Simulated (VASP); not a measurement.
# Al4Co (I4/mmm) in VASP: further runs

Al4Co is run at these levels: PBE; tasks: single point.

Everything below comes from runs of VASP 6.6.1. Logs are shortened: lines on timing, memory, paths and dates and some standing lists are left out, and cuts for length are marked.

## (1) The cell of the first run

It takes space group I4/mmm (No. 139, tetragonal). The conventional cell has a = 3.112 Å, b = 3.112 Å, c = 14.863 Å, α = 90.00°, β = 90.00°, γ = 90.00°. Within 3.6 Å of Al (site symmetry 4mm) lie 13 Al at 2.72 to 3.23 Å and 1 Co at 2.92 Å. Al (site symmetry 4mm) has 4 Co at 2.55 Å and 10 Al at 2.57 to 3.23 Å within 3.4 Å. Co (site symmetry 4/mmm) has 10 Al at 2.55 to 2.92 Å and 4 Co at 3.11 Å within 3.4 Å.

## (2) Single point, PBE, collinear spin, ferromagnetic start

Contents of INCAR:

```
  PREC = Accurate
  ENCUT = 520
  EDIFF = 1E-7
  ISMEAR = 0
  SIGMA = 0.2
  LREAL = False
  LASPH = True
  NELM = 150
  ALGO = Normal
  ISIF = 2
  LWAVE = False
  LCHARG = False
  ISPIN = 2
  MAGMOM = 0 0 0 0 3
  LORBIT = 11
  LMAXMIX = 4
  GGA = PE
  NBANDS = 22
```

Contents of KPOINTS:

```
regular mesh
0
Gamma
  7 7 7
```

Contents of POSCAR:

```
Al4Co
1.0
   -1.5561188923      1.5561188923      7.4316154794
    1.5561188923     -1.5561188923      7.4316154794
    1.5561188923      1.5561188923     -7.4316154794
Al Co
4 1
Direct
    0.8038242432      0.8038242432      0.0000000000
    0.4134455655      0.4134455655      0.0000000000
    0.1961757568      0.1961757568      0.0000000000
    0.5865544345      0.5865544345      0.0000000000
    0.0000000000      0.0000000000      0.0000000000
```

Potentials or basis: VASP PAW PBE potentials, release 64 (Al, Co).

The run is started by

```sh
cat potpaw_PBE.64/Al/POTCAR potpaw_PBE.64/Co/POTCAR > POTCAR
mpirun -np 1 vasp_std > vasp.out
```

OUTCAR:

```text
PREC = Accurate
   ENCUT = 520
   EDIFF = 1E-7
   ISMEAR = 0
   LREAL = False
   LASPH = True
   NELM = 150
   ISIF = 2
   ISPIN = 2
   LORBIT = 11
   GGA = PE

 ion  position               nearest neighbor table
   1  0.804  0.804  0.000-   3 2.72   3 2.72   3 2.72   3 2.72   2 2.74   2 2.74   2 2.74   2 2.74
                             5 2.92   4 3.23
   2  0.413  0.413  0.000-   5 2.55   5 2.55   5 2.55   5 2.55   4 2.57   1 2.74   1 2.74   1 2.74
                             1 2.74   3 3.23
   3  0.196  0.196  0.000-   1 2.72   1 2.72   1 2.72   1 2.72   4 2.74   4 2.74   4 2.74   4 2.74
                             5 2.92   2 3.23
   4  0.587  0.587  0.000-   5 2.55   5 2.55   5 2.55   5 2.55   2 2.57   3 2.74   3 2.74   3 2.74
                             3 2.74   1 3.23
   5  0.000  0.000  0.000-   4 2.55   4 2.55   4 2.55   2 2.55   4 2.55   2 2.55   2 2.55   2 2.55
                             1 2.92   3 2.92

  LATTYP: Found a body centered tetragonal cell.
 ALAT       =     3.1122377846
 C/A-ratio  =     4.7757375842

  Lattice vectors:

 A1 = (  -1.5561188923,   1.5561188923,   7.4316154794)
 A2 = (   1.5561188923,  -1.5561188923,   7.4316154794)
 A3 = (   1.5561188923,   1.5561188923,  -7.4316154794)

Analysis of symmetry for initial positions (statically):
=====================================================================
 Subroutine PRICEL returns:
 Original cell was already a primitive cell.

 Routine SETGRP: Setting up the symmetry group for a
 body centered tetragonal supercell.

 Subroutine GETGRP returns: Found 16 space group operations
 (whereof 16 operations were pure point group operations)
 out of a pool of 16 trial point group operations.

The static configuration has the point symmetry D_4h.

Analysis of symmetry for dynamics (positions and initial velocities):
=====================================================================
 Subroutine PRICEL returns:
 Original cell was already a primitive cell.

 Routine SETGRP: Setting up the symmetry group for a
 body centered tetragonal supercell.

 Subroutine GETGRP returns: Found 16 space group operations
 (whereof 16 operations were pure point group operations)
 out of a pool of 16 trial point group operations.

The dynamic configuration has the point symmetry D_4h.

Analysis of structural, dynamic, and magnetic symmetry:
=====================================================================
 Subroutine PRICEL returns:
 Original cell was already a primitive cell.

 Routine SETGRP: Setting up the symmetry group for a
 body centered tetragonal supercell.

 Subroutine GETGRP returns: Found 16 space group operations
 (whereof 16 operations were pure point group operations)
[... 136 lines left out ...]
   IVDW    =     0    specifies the selected vdW correction
   LEPSILON=     F    determine dielectric tensor
   LRPA    =     F    only Hartree local field effects (RPA)
 spin polarized calculation
 Gauss-broadening in eV      SIGMA  =   0.20
  energy-cutoff  :      520.00
  volume of cell :       71.98
 maximum number of plane-waves:      1949
 NGX is ok and might be reduce to    60
   NGX = 29   NGY = 29   NGZ = 29

 number of electron      20.9999998 magnetization       0.3057442

 Free energy of the ion-electron system (eV)
  ---------------------------------------------------
  ext. energy  EPLUGINS =         0.00000000
  ---------------------------------------------------
  free energy    TOTEN  =       -22.57895828 eV

  energy without entropy =      -22.51061591  energy(sigma->0) =      -22.54478709

 E-fermi :   9.0362     XC(G=0): -10.9138

 val. band max:        9.0188064389   @ k =  -0.1429   0.2857   0.1429
 cond. band min:       9.0413365751   @ k =  -0.1429   0.4286   0.1429
 fundamental gap:      0.0225301362
 Fermi energy:         9.0362094169

 spin component 1

 k-point     1 :       0.0000    0.0000    0.0000
  band No.  band energies     occupation
      1      -2.3276      1.00000
      2       0.2532      1.00000
      3       0.5144      1.00000
      4       5.8687      1.00000
      5       6.4292      1.00000
      6       7.5110      1.00000
[... 589 lines left out ...]
     21      16.6245      0.00000
     22      17.4249      0.00000

 [... further k-points ...]

 spin component 2

 k-point     1 :       0.0000    0.0000    0.0000
  band No.  band energies     occupation
      1      -2.3171      1.00000
      2       0.2601      1.00000
      3       0.5249      1.00000
      4       5.9846      1.00000
      5       6.8157      1.00000
      6       7.7152      1.00000
[... 589 lines left out ...]
     21      16.6499      0.00000
     22      17.4427      0.00000

 [... further k-points ...]
[... 5 lines left out ...]
  --------------------------------------------------------------------------------------
  -------------------------------------------------------------------------------------
  Total       -0.1748889     -0.1748889      0.2811851      0.0000000     -0.0000000      0.0000000
  in kB       -3.8926392     -3.8926392      6.2585552      0.0000000     -0.0000000      0.0000000
  external PRESSURE =      -0.5089078 kB  Pullay stress =       0.0000000 kB

 VOLUME and BASIS-vectors are now :
 -----------------------------------------------------------------------------
  energy-cutoff  :      520.00
  volume of cell :       71.98
      direct lattice vectors                 reciprocal lattice vectors
    -1.556118892  1.556118892  7.431615479     0.000000000  0.321312210  0.067280123
     1.556118892 -1.556118892  7.431615479     0.321312210  0.000000000  0.067280123
     1.556118892  1.556118892 -7.431615479     0.321312210  0.321312210  0.000000000

 POSITION                                       TOTAL-FORCE (eV/Angst)
 -----------------------------------------------------------------------------------
      0.00000      0.00000     11.94743        -0.000000     -0.000000      0.010418
      0.00000      0.00000      6.14514        -0.000000     -0.000000      0.011121
      0.00000      0.00000      2.91581         0.000000      0.000000     -0.010418
      0.00000      0.00000      8.71809        -0.000000     -0.000000     -0.011121
      0.00000      0.00000      0.00000         0.000000      0.000000      0.000000
 -----------------------------------------------------------------------------------
    total drift:                                0.000000     -0.000000     -0.000000

  FREE ENERGIE OF THE ION-ELECTRON SYSTEM (eV)
  ---------------------------------------------------
  free  energy   TOTEN  =       -22.5789582830 eV

  energy  without entropy=      -22.5106159052  energy(sigma->0) =      -22.54478709

 total charge

# of ion       s       p       d       tot
------------------------------------------
    1        0.426   0.356   0.000   0.782
    2        0.409   0.379   0.000   0.788
    3        0.426   0.356   0.000   0.782
    4        0.409   0.379   0.000   0.788
    5        0.412   0.418   7.474   8.304
--------------------------------------------------
tot          2.083   1.887   7.474  11.444

 magnetization (x)

# of ion       s       p       d       tot
------------------------------------------
    1        0.001   0.001   0.000   0.002
    2        0.001   0.000   0.000   0.001
    3        0.001   0.001   0.000   0.002
    4        0.001   0.000   0.000   0.001
    5        0.009   0.000   0.278   0.288
--------------------------------------------------
tot          0.014   0.003   0.278   0.295
```

stdout:

```text
POSCAR found type information on POSCAR AlCo
 POSCAR found :  2 types and       5 ions
 scaLAPACK will be used
 LDA part: xc-table for (Slater+PW92), standard interpolation
 POSCAR, INCAR and KPOINTS ok, starting setup
 FFT: planning ... GRIDC
 FFT: planning ... GRID_SOFT
 FFT: planning ... GRID
 WAVECAR not read
 entering main loop
```

Run time: 9.1 min. Hardware: 1 thread of AMD EPYC 9R45 (Zen 5), shared host; peak memory 0.62 GiB.

Results:

```yaml
Free_energy: -22.5790 eV
Pressure: -0.1 GPa
Largest_force: 0.011 eV/Å
Net_moment: 0.31 μB per cell
Site_moments: Al +0.00; Co +0.29 μB
Valence_electrons_inside_the_program's_atomic_spheres: Al 0.78, 0.79 (each value once); Co 8.30
```

Forces in eV/Å, atoms in the order of the input:
```
Al   0.000  0.000  0.010
Al   0.000  0.000  0.011
Al   0.000  0.000 -0.010
Al   0.000  0.000 -0.011
Co   0.000  0.000  0.000
```

## (3) Single point, PBE

This run uses another cell than the first one, of 14.60 Å³/atom.

Contents of INCAR:

```
PREC     = Accurate       # precision mode
ENCUT    = 520            # plane-wave cutoff, eV
EDIFF    = 1E-7           # SCF threshold, eV
ISMEAR   = 0              # smearing method
SIGMA    = 0.1            # smearing width, eV
LREAL    = False          # projectors in reciprocal space
LASPH    = True           # aspherical terms in the spheres
NELM     = 80             # most SCF steps
ALGO     = Fast           # electronic algorithm
ISIF     = 2              # what is computed and relaxed
LWAVE    = False          # write WAVECAR
LCHARG   = False          # write CHGCAR
GGA      = PE             # functional
NBANDS   = 18             # bands
```

Contents of KPOINTS:

```
regular mesh
0
Gamma
  14 14 14
```

Contents of POSCAR:

```
Al4Co
1.0
   -1.3907006263      1.3907006263      9.4362573064
    1.3907006263     -1.3907006263      9.4362573064
    1.3907006263      1.3907006263     -9.4362573064
Al Co
4 1
Direct
    0.8065798692      0.8065798692      0.0000000000
    0.4205365608      0.4205365608      0.0000000000
    0.1934201308      0.1934201308      0.0000000000
    0.5794634392      0.5794634392      0.0000000000
    0.0000000000      0.0000000000      0.0000000000
```

Potentials or basis: VASP PAW PBE potentials, release 64 (Al, Co).

The run is started by

```sh
cat potpaw_PBE.64/Al/POTCAR potpaw_PBE.64/Co/POTCAR > POTCAR
mpirun -np 1 vasp_std > vasp.out
```

Run time: 42 min. Hardware: 1 thread of AMD EPYC 9R45 (Zen 5), shared host; peak memory 0.94 GiB.

Results (log left out):

- Free energy: -23.1931 eV
- Pressure: -0.1 GPa
- Largest force: 0.005 eV/Å
- Band gap on the k mesh: zero (an odd number of electrons rules out a gap without spin polarisation)

Forces in eV/Å, atoms in the order of the input:
```
Al   0.000  0.000  0.002
Al   0.000  0.000  0.005
Al   0.000  0.000 -0.002
Al   0.000  0.000 -0.005
Co   0.000  0.000  0.000
```

Stress tensor (GPa, compression positive):
```
-0.08  0.00  0.00
 0.00 -0.08  0.00
 0.00  0.00 -0.17
```

Levels at points of the mesh, in eV from the Fermi level:
| k point | band 8 | band 9 | band 10 | band 11 | band 12 | band 13 |
| --- | --- | --- | --- | --- | --- | --- |
| (0.00, 0.00, 0.00) | -1.08 | -1.08 | -0.54 | 3.23 | 5.01 | 6.37 |
| (0.50, 0.00, 0.00) | -1.69 | -1.52 | -1.37 | -0.89 | -0.11 | 0.94 |
| (0.50, 0.50, 0.00) | -0.67 | -0.53 | -0.28 | 0.01 | 0.12 | 0.57 |
| (0.50, 0.50, 0.50) | -1.08 | -1.08 | -0.54 | 1.21 | 6.45 | 6.81 |

Caveat: the run has no spin polarisation.

The gap in the log of VASP goes by the Fermi energy; the results here count the filled bands.